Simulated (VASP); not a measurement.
Write the native input for VASP 6.6.1 that does the following.

```
Task                   : single point
Functional             : r2SCAN
Potentials or basis    : VASP PAW PBE potentials, release 64 (Ti_sv)
Cutoff                 : 520 eV
k mesh                 : 20 × 20 × 20
Occupations            : gaussian, width 0.15 eV
Spin                   : no spin polarisation
Dipole correction      : no
Further INCAR settings : ALGO = Normal; EDIFF = 1e-06; NBANDS = 12
```

Crystal: Ti.

```
CELL_PARAMETERS angstrom
-1.55895 1.55895 1.72305
1.55895 -1.55895 1.72305
1.55895 1.55895 -1.72305
ATOMIC_POSITIONS crystal
Ti 0.00000 0.00000 0.00000
```

This cell differs from its parent crystal: strain -0.050 along x and y, +0.050 along z.

One way to write it, as run:

POSCAR

```
Ti
1.0
   -1.5589500000      1.5589500000      1.7230500000
    1.5589500000     -1.5589500000      1.7230500000
    1.5589500000      1.5589500000     -1.7230500000
Ti
1
Direct
    0.0000000000      0.0000000000      0.0000000000
```

INCAR.step1

```
SYSTEM = Ti
  PREC = Accurate
  ENCUT = 520
  ISMEAR = 0
  SIGMA = 0.15
  LREAL = .False.
  LASPH = .True.
  NELM = 80
  NBANDS = 12
  GGA = PE
  ALGO = Normal
  EDIFF = 1E-4
  LWAVE = .True.
  LCHARG = .False.
```

INCAR.step2

```
SYSTEM = Ti
  PREC = Accurate
  ENCUT = 520
  EDIFF = 1E-6
  ISMEAR = 0
  SIGMA = 0.15
  LREAL = .False.
  LASPH = .True.
  NELM = 80
  ALGO = Normal
  ISIF = 2
  LWAVE = .False.
  LCHARG = .True.
  METAGGA = R2SCAN
  LMIXTAU = .True.
  LELF = .True.
  LVHAR = .True.
  NBANDS = 12
  ISTART = 1
```

KPOINTS

```
Automatic mesh
0
Gamma
  20 20 20
  0 0 0
```

Potentials or basis: VASP PAW PBE potentials, release 64 (Ti_sv).

The run is started by

```console
$ cat potpaw_PBE.64/Ti_sv/POTCAR > POTCAR
$ cp INCAR.step1 INCAR
$ mpirun -np 1 vasp_std > vasp.out
$ cp INCAR.step2 INCAR
$ mpirun -np 1 vasp_std > vasp.out
```

It gave:

The pressure is 3.9 GPa. The band gap on the k mesh is zero (bands 6 and 7 overlap by 1.77 eV).

Caveat: the cell differs from its parent crystal (strain -0.050 along x and y, +0.050 along z); the cell stands under pressure; the PAW data sets were made with another functional, which shifts forces and pressure a little.

Wall time 4.9 min on 1 thread of AMD EPYC 9R45 96-Core Processor (Zen 5) (shared host), peak memory 0.21 GiB.
